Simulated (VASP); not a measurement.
# Al (I4/mmm) in VASP: further runs

Runs on Al. Level: r2SCAN. Tasks: single point.

Everything below comes from runs of VASP 6.6.1. Logs are shortened: lines on timing, memory, paths and dates and some standing lists are left out, and cuts for length are marked.

### Step 1. The cell of the first run

The structure is tetragonal, space group I4/mmm (No. 139). The conventional cell has a = 2.862 Å, b = 2.862 Å, c = 3.886 Å, α = 90.00°, β = 90.00°, γ = 90.00°. Al (site symmetry 4/mmm) has 12 Al at 2.81 to 2.86 Å within 3.7 Å.

### Step 2. Single point, r2SCAN (strain +0.000 along x and y, -0.040 along z)

The input, POSCAR:

```
Al
1.0
    0.0000000000      2.0239800000      1.9430208000
    2.0239800000      0.0000000000      1.9430208000
    2.0239800000      2.0239800000      0.0000000000
Al
1
Direct
    0.0000000000      0.0000000000      0.0000000000
```

The input, INCAR.step1:

```
SYSTEM = Al
ALGO = Normal
EDIFF = 1E-4
ENCUT = 520
GGA = PE
ISMEAR = 0
LASPH = .True.
LCHARG = .False.
LREAL = .False.
LWAVE = .True.
NBANDS = 8
NELM = 100
PREC = Accurate
SIGMA = 0.15
```

The input, INCAR.step2:

```
SYSTEM = Al
ALGO = Normal
EDIFF = 1E-6
ENCUT = 520
ISIF = 2
ISMEAR = 0
ISTART = 1
LASPH = .True.
LCHARG = .True.
LELF = .True.
LMIXTAU = .True.
LREAL = .False.
LVHAR = .True.
LWAVE = .False.
METAGGA = R2SCAN
NBANDS = 8
NELM = 100
PREC = Accurate
SIGMA = 0.15
```

The input, KPOINTS:

```
k-points
0
Gamma
  20 20 20
  0 0 0
```

Potentials or basis: VASP PAW PBE potentials, release 64 (Al).

On the command line:

```console
cat potpaw_PBE.64/Al/POTCAR > POTCAR
cp INCAR.step1 INCAR
mpirun -np 1 vasp_std > vasp.out
cp INCAR.step2 INCAR
mpirun -np 1 vasp_std > vasp.out
```

OUTCAR:

```text
SYSTEM = Al
   EDIFF = 1E-6
   ENCUT = 520
   ISIF = 2
   ISMEAR = 0
   ISTART = 1
   LASPH = .True.
   LREAL = .False.
   METAGGA = R2SCAN
   NELM = 100
   PREC = Accurate

 ion  position               nearest neighbor table
   1  0.000  0.000  0.000-

  LATTYP: Found a body centered tetragonal cell.
 ALAT       =     2.8623399660
 C/A-ratio  =     1.3576450199

  Lattice vectors:

 A1 = (   0.0000000000,  -2.0239800000,  -1.9430208000)
 A2 = (   0.0000000000,   2.0239800000,  -1.9430208000)
 A3 = (   2.0239800000,   0.0000000000,   1.9430208000)

Analysis of symmetry for initial positions (statically):
=====================================================================
 Subroutine PRICEL returns:
 Original cell was already a primitive cell.

 Routine SETGRP: Setting up the symmetry group for a
 body centered tetragonal supercell.

 Subroutine GETGRP returns: Found 16 space group operations
 (whereof 16 operations were pure point group operations)
 out of a pool of 16 trial point group operations.

The static configuration has the point symmetry D_4h.

Analysis of symmetry for dynamics (positions and initial velocities):
=====================================================================
 Subroutine PRICEL returns:
 Original cell was already a primitive cell.

 Routine SETGRP: Setting up the symmetry group for a
 body centered tetragonal supercell.

 Subroutine GETGRP returns: Found 16 space group operations
 (whereof 16 operations were pure point group operations)
 out of a pool of 16 trial point group operations.

The dynamic configuration has the point symmetry D_4h.

 Subroutine INISYM returns: Found 16 space group operations
 (whereof 16 operations are pure point group operations),
 and found     1 'primitive' translations

----------------------------------------------------------------------------------------

                                     Primitive cell

  volume of cell :      15.9192

  direct lattice vectors                    reciprocal lattice vectors
     0.000000000  2.023980000  1.943020800    -0.247038014  0.247038014  0.257331265
     2.023980000  0.000000000  1.943020800     0.247038014 -0.247038014  0.257331265
     2.023980000  2.023980000  0.000000000     0.247038014  0.247038014 -0.257331265

  length of vectors
     2.805677257  2.805677257  2.862339966     0.433906604  0.433906604  0.433906604

  position of ions in fractional coordinates (direct lattice)
     0.000000000  0.000000000  0.000000000

  ion indices of the primitive-cell ions
   primitive index   ion index
                 1           1

----------------------------------------------------------------------------------------

 KPOINTS: k-points

Automatic generation of k-mesh.
 Grid dimensions read from file:
 generate k-points for:   20   20   20

 Generating k-lattice:

  Cartesian coordinates                     Fractional coordinates (reciprocal lattice)
    -0.012351901  0.012351901  0.012866563     0.050000000  0.000000000  0.000000000
     0.012351901 -0.012351901  0.012866563     0.000000000  0.050000000  0.000000000
     0.012351901  0.012351901 -0.012866563     0.000000000  0.000000000  0.050000000

  Length of vectors
     0.021695330  0.021695330  0.021695330

  Shift w.r.t. Gamma in fractional coordinates (k-lattice)
     0.000000000  0.000000000  0.000000000

 Subroutine IBZKPT returns following result:
 ===========================================

 Found    641 irreducible k-points:

 Following reciprocal coordinates:
            Coordinates               Weight
  0.000000  0.000000  0.000000      1.000000
  0.050000  0.000000  0.000000      8.000000
  0.100000  0.000000  0.000000      8.000000
  0.150000  0.000000  0.000000      8.000000
  0.200000  0.000000  0.000000      8.000000
  0.250000  0.000000  0.000000      8.000000
[... 16 lines left out ...]
 -0.400000  0.050000  0.000000      8.000000
 -0.350000  0.050000  0.000000      8.000000
 [... further k-points ...]
   k-points           NKPTS =    641   k-points in BZ     NKDIM =    641   number of bands    NBANDS=      8
   number of dos      NEDOS =    301   number of ions     NIONS =      1
   total plane-waves  NPLWV =  13824
   dimension x,y,z NGX =    24 NGY =   24 NGZ =   24
   dimension x,y,z NGXF=    48 NGYF=   48 NGZF=   48
   ions per type =               1
   NGX,Y,Z   is equivalent  to a cutoff of  14.22, 14.22, 13.94 a.u.
   NGXF,Y,Z  is equivalent  to a cutoff of  28.44, 28.44, 27.88 a.u.
 SYSTEM =  Al
   PREC   = accura    normal or accurate (medium, high low for compatibility)
   ISTART =      1    job   : 0-new  1-cont  2-samecut
   ICHARG =      0    charge: 1-file 2-atom 10-const
   ISPIN  =      1    spin polarized calculation?
   LNONCOLLINEAR =      F non collinear calculations
   LSORBIT =      F    spin-orbit coupling
   LASPH  =      T    aspherical Exc in radial PAW
   ENCUT  =  520.0 eV  38.22 Ry    6.18 a.u.   5.22  5.22  5.32*2*pi/ulx,y,z
   NELM   =    100;   NELMIN=  2; NELMDL=  0     # of ELM steps
   EDIFF  = 0.1E-05   stopping-criterion for ELM
   LREAL  =      F    real-space projection
   EDIFFG = 0.1E-04   stopping-criterion for IOM
   NSW    =      0    number of steps for IOM
   IBRION =     -1    ionic relax: 0-MD 1-quasi-New 2-CG
   NFREE  =      0    steps in history (QN), initial steepest desc. (CG)
   ISIF   =      2    stress and relaxation
   ISYM   =      2    0-nonsym 1-usesym 2-fastsym
   POTIM  = 0.5000    time-step for ionic-motion
   TEBEG  =    0.0;   TEEND  =   0.0 temperature during run
   PSTRESS=    0.0 pullay stress
   NELECT =       3.0000    total number of electrons
   NUPDOWN=      -1.0000    fix difference up-down
   EMIN   =  10.00;   EMAX   =-10.00  energy-range for DOS
   EFERMI =   0.00;   METHOD = LEGACY
   ISMEAR =     0;   SIGMA  =   0.15  broadening in eV -4-tet -1-fermi 0-gaus
   EFERMI_NEDOS =   21; number of points for ismear=-14 and -15
   IALGO  =     38    algorithm
   IMIX   =      4    mixing-type and parameters
     AMIX     =   0.40;   BMIX     =  1.00
     AMIX_MAG =   1.60;   BMIX_MAG =  1.00
  volume/ion in A,a.u.               =      15.92       107.43
  Fermi-wavevector in a.u.,A,eV,Ry     =   0.938589  1.773675 11.986034  0.880949
  Thomas-Fermi vector in A             =   2.065816
   LORBIT       =      0    0 simple, 1 ext, 2 COOP (PROOUT), +10 PAW based schemes
   METAGGA = R2SCAN    functional components
   LHFCALC =     F    Hartree Fock is set to
   AEXX    =    0.0000 exact exchange contribution
   IVDW    =     0    specifies the selected vdW correction
   LEPSILON=     F    determine dielectric tensor
   LRPA    =     F    only Hartree local field effects (RPA)
 non-spin polarized calculation
 Gauss-broadening in eV      SIGMA  =   0.15
  energy-cutoff  :      520.00
  volume of cell :       15.92
 maximum number of plane-waves:       443
 NGX is ok and might be reduce to    24

 number of electron       3.0000000 magnetization

 Free energy of the ion-electron system (eV)
  ---------------------------------------------------
  ext. energy  EPLUGINS =         0.00000000
  ---------------------------------------------------
  free energy    TOTEN  =        -6.73725543 eV

  energy without entropy =       -6.73344400  energy(sigma->0) =       -6.73534972

 E-fermi :   8.4069     XC(G=0): -11.0413

 val. band max:        8.4039661890   @ k =  -0.3000   0.3000   0.0000
 cond. band min:       8.4119362589   @ k =  -0.4500   0.3000   0.2000
 fundamental gap:      0.0079700698
 Fermi energy:         8.4068804396

 k-point     1 :       0.0000    0.0000    0.0000
  band No.  band energies     occupation
      1      -3.7007      2.00000
      2      21.7902      0.00000
      3      21.7902      0.00000
      4      22.2584      0.00000
      5      24.0272      0.00000
      6      24.1835      0.00000
      7      24.1835      0.00000
      8      26.0481      0.00000

 k-point     2 :       0.0500    0.0000    0.0000
  band No.  band energies     occupation
      1      -3.6267      2.00000
      2      20.6100      0.00000
      3      21.5670      0.00000
      4      21.9166      0.00000
      5      24.3691      0.00000
      6      24.5210      0.00000
      7      24.5969      0.00000
      8      26.8778      0.00000

 k-point     3 :       0.1000    0.0000    0.0000
  band No.  band energies     occupation
      1      -3.4049      2.00000
      2      18.5075      0.00000
      3      21.1155      0.00000
      4      21.4942      0.00000
      5      24.5908      0.00000
      6      25.1595      0.00000
      7      25.2848      0.00000
      8      27.1933      0.00000

 k-point     4 :       0.1500    0.0000    0.0000
  band No.  band energies     occupation
      1      -3.0361      2.00000
      2      16.3271      0.00000
      3      20.6599      0.00000
      4      21.1008      0.00000
      5      24.4248      0.00000
      6      25.6627      0.00000
      7      26.0477      0.00000
      8      26.7743      0.00000

 k-point     5 :       0.2000    0.0000    0.0000
  band No.  band energies     occupation
      1      -2.5213      2.00000
      2      14.1925      0.00000
      3      20.2785      0.00000
      4      20.7910      0.00000
      5      24.2296      0.00000
      6      24.7595      0.00000
      7      25.9735      0.00000
      8      27.5178      0.00000
[... 177 lines left out ...]
 k-point    22 :      -0.4500    0.0500    0.0000
  band No.  band energies     occupation
      1       2.5975      2.00000
      2       4.6644      2.00000
      3      19.5418      0.00000
      4      19.7178      0.00000
      5      21.3717      0.00000
      6      21.4719      0.00000
      7      24.9800      0.00000
      8      26.9662      0.00000

 k-point    23 :      -0.4000    0.0500    0.0000
  band No.  band energies     occupation
      1       1.3655      2.00000
      2       6.2062      2.00000
      3      19.3897      0.00000
      4      20.0625      0.00000
      5      21.1470      0.00000
      6      22.0066      0.00000
      7      24.6858      0.00000
      8      27.6451      0.00000

 k-point    24 :      -0.3500    0.0500    0.0000
  band No.  band energies     occupation
      1       0.2508      2.00000
      2       7.8872      2.00000
      3      19.1759      0.00000
      4      20.6806      0.00000
      5      21.0689      0.00000
      6      22.6660      0.00000
      7      24.5237      0.00000
      8      28.4256      0.00000

 [... further k-points ...]
[... 5 lines left out ...]
  --------------------------------------------------------------------------------------
  -------------------------------------------------------------------------------------
  Total       -0.1182672     -0.1182672      0.1761165      0.0000000     -0.0000000      0.0000000
  in kB      -11.9029606    -11.9029606     17.7251824      0.0000000     -0.0000000      0.0000000
  external PRESSURE =      -2.0269129 kB  Pullay stress =       0.0000000 kB

 VOLUME and BASIS-vectors are now :
 -----------------------------------------------------------------------------
  energy-cutoff  :      520.00
  volume of cell :       15.92
      direct lattice vectors                 reciprocal lattice vectors
     0.000000000  2.023980000  1.943020800    -0.247038014  0.247038014  0.257331265
     2.023980000  0.000000000  1.943020800     0.247038014 -0.247038014  0.257331265
     2.023980000  2.023980000  0.000000000     0.247038014  0.247038014 -0.257331265

 POSITION                                       TOTAL-FORCE (eV/Angst)
 -----------------------------------------------------------------------------------
      0.00000      0.00000      0.00000         0.000000      0.000000      0.000000
 -----------------------------------------------------------------------------------
    total drift:                               -0.000000      0.000000      0.000000

  FREE ENERGIE OF THE ION-ELECTRON SYSTEM (eV)
  ---------------------------------------------------
  free  energy   TOTEN  =        -6.7372554329 eV

  energy  without entropy=       -6.7334440001  energy(sigma->0) =       -6.73534972
```

Wall time 3.1 min (1 thread of AMD EPYC 9R45 (Zen 5), shared host); peak memory 0.16 GiB.

Results:

* Free energy: -6.7373 eV
* Pressure: -0.2 GPa
* Band gap on the k mesh: zero (an odd number of electrons rules out a gap without spin polarisation)

Stress tensor (GPa, compression positive):
```
-1.19  0.00  0.00
 0.00 -1.19  0.00
 0.00  0.00  1.77
```

Caveat: the cell differs from its parent crystal (strain +0.000 along x and y, -0.040 along z); the PAW data sets were made with another functional, which shifts forces and pressure a little.

### Step 3. Single point, r2SCAN (strain +0.000 along x and y, +0.040 along z)

The input, POSCAR:

```
Al
1.0
    0.0000000000      2.0239800000      2.1049392000
    2.0239800000      0.0000000000      2.1049392000
    2.0239800000      2.0239800000      0.0000000000
Al
1
Direct
    0.0000000000      0.0000000000      0.0000000000
```

The input, INCAR.step1:

```
SYSTEM = Al
ALGO     = Normal         ! electronic algorithm
EDIFF    = 1E-4           ! SCF threshold, eV
ENCUT    = 520            ! plane-wave cutoff, eV
GGA      = PE             ! functional
ISMEAR   = 0              ! smearing method
LASPH    = .True.         ! aspherical terms in the spheres
LCHARG   = .False.        ! write CHGCAR
LREAL    = .False.        ! projectors in reciprocal space
LWAVE    = .True.         ! write WAVECAR
NBANDS   = 8              ! bands
NELM     = 60             ! most SCF steps
PREC     = Accurate       ! precision mode
SIGMA    = 0.15           ! smearing width, eV
```

The input, INCAR.step2:

```
SYSTEM = Al
ALGO     = Normal         ! electronic algorithm
EDIFF    = 1E-6           ! SCF threshold, eV
ENCUT    = 520            ! plane-wave cutoff, eV
ISIF     = 2              ! what is computed and relaxed
ISMEAR   = 0              ! smearing method
ISTART   = 1            
LASPH    = .True.         ! aspherical terms in the spheres
LCHARG   = .False.        ! write CHGCAR
LMIXTAU  = .True.       
LREAL    = .False.        ! projectors in reciprocal space
LWAVE    = .False.        ! write WAVECAR
METAGGA  = R2SCAN         ! meta-GGA
NBANDS   = 8              ! bands
NELM     = 60             ! most SCF steps
PREC     = Accurate       ! precision mode
SIGMA    = 0.15           ! smearing width, eV
```

KPOINTS is that of step 2.

Potentials or basis: VASP PAW PBE potentials, release 64 (Al).

On the command line:

```console
cat potpaw_PBE.64/Al/POTCAR > POTCAR
cp INCAR.step1 INCAR
mpirun -np 1 vasp_std > vasp.out
cp INCAR.step2 INCAR
mpirun -np 1 vasp_std > vasp.out
```

It took 3.2 min on 1 thread of AMD EPYC 9R45 (Zen 5), shared host; peak memory 0.17 GiB.

The run converged. Its results:

```
Free energy            : -6.7075 eV
Pressure               : -6.4 GPa
Band gap on the k mesh : zero (an odd number of electrons rules out a gap without spin polarisation)
```

Stress tensor (GPa, compression positive):
```
-5.68  0.00  0.00
 0.00 -5.68  0.00
 0.00  0.00 -7.75
```

Levels at points of the mesh, in eV from the Fermi level:
```tsv
k point	band 1	band 2	band 3	band 4	band 5
(0.00, 0.00, 0.00)	-11.56	12.77	13.21	13.21	14.55
(0.50, 0.00, 0.00)	-4.85	-4.50	11.21	11.34	12.30
(0.50, 0.50, 0.00)	-3.46	-2.21	5.74	6.26	6.26
(0.50, 0.00, 0.50)	-2.89	-1.39	5.29	5.38	5.67
```

Caveat: the cell differs from its parent crystal (strain +0.000 along x and y, +0.040 along z); the cell stands under tension; the PAW data sets were made with another functional, which shifts forces and pressure a little.

(Continued in part 2 of 2.)

The gap in the log of VASP goes by the Fermi energy; the results here count the filled bands.